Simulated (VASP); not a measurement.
Runs of VASP 6.6.1 on NaF. It takes space group P6_3/mmc (No. 194, hexagonal). The conventional cell has a = 3.868 Å, b = 3.868 Å, c = 4.551 Å, α = 90.00°, β = 90.00°, γ = 120.00°. Na (site symmetry -6m2) has 5 F at 2.23 to 2.28 Å within 3.0 Å. Within 3.0 Å of F (site symmetry -6m2) lie 5 Na at 2.23 to 2.28 Å. 

| level | potentials or basis | k mesh | cutoff (eV) | gap on the mesh (eV) | pressure (GPa) |
| --- | --- | --- | --- | --- | --- |
| r2SCAN | VASP PAW PBE potentials, release 64 (Na_pv, F) | 6 × 6 × 4 | 660 | 6.35 | -0.7 |
| r2SCAN | VASP PAW PBE potentials, release 64 (Na_pv, F) | 6 × 6 × 2 | 660 | 6.35 | -0.7 |
| PBEsol | VASP PAW PBE potentials, release 64 (Na_pv, F) | 6 × 6 × 2 | 600 | 5.61 | 0.8 |
| PBEsol | VASP PAW PBE potentials, release 64 (Na_pv, F) | 6 × 6 × 4 | 600 | 5.61 | 0.8 |
| LDA | VASP PAW LDA potentials, release 64 (Na_pv, F) | 3 × 3 × 2 | 600 | (a) | -2.6 |

Alike in all rows: task single point; no spin polarisation; cell as given; smearing gaussian 0.01 eV.

Task: Fill in the values left out.

Result: (a) 5.37.

Caveats: some runs use coarse meshes; the PAW data sets were made with another functional, which shifts forces and pressure a little (at least some runs).

Wall time of the runs with 4 atoms in the input: LDA single point, 3.3 s; PBEsol single point (2 runs), 7.4 to 11 s each; r2SCAN single point (2 runs), 34 to 44 s each. They ran on one MPI rank of Intel Xeon 6975P-C (Granite Rapids). The times give a sense of scale, and aren't a controlled comparison. The hosts were shared with other jobs, which can slow a run.
